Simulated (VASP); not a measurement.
Hf4Te, 5 atoms in the cell. It takes space group P4mm (No. 99, tetragonal). The conventional cell has a = 4.913 Å, b = 4.913 Å, c = 6.211 Å, α = 90.00°, β = 90.00°, γ = 90.00°. Within 3.9 Å of Hf (site symmetry 4mm) lie 6 Hf at 2.95 to 3.23 Å. Within 3.7 Å of Hf (site symmetry 2mm) lie 8 Hf at 2.80 to 3.47 Å and 2 Te at 3.03 Å. Within 3.7 Å of Hf (site symmetry 4mm) lie 6 Hf at 2.80 to 3.23 Å and 4 Te at 3.50 Å. Te (site symmetry 4mm) has 8 Hf at 3.03 to 3.50 Å within 4.0 Å. The cell was generated, and may not be a known phase.

```yaml
Program: VASP 6.6.1
Task: single point
Functional: PBE
Potentials_or_basis: VASP PAW PBE potentials, release 64 (Hf_pv, Te)
Cutoff: 500 eV
k_mesh: 3 × 3 × 4
Occupations: gaussian, width 0.2 eV
Spin: no spin polarisation
Dipole_correction: no
Further_INCAR_settings: ALGO = Normal; EDIFF = 1e-06; NBANDS = 31
```

Potentials or basis: VASP PAW PBE potentials, release 64 (Hf_pv, Te).

Launch:

```sh
$ cat potpaw_PBE.64/Hf_pv/POTCAR potpaw_PBE.64/Te/POTCAR > POTCAR
$ mpirun -np 1 vasp_std > vasp.out
```

Hardware: 1 thread of Intel Xeon 8481C (shared host).

Estimate the wall time of this run.

Wall time 44 s on 1 thread of Intel Xeon 8481C, with other jobs on the host, peak memory 0.25 GiB. Counts: scf iterations 15, k points 9.
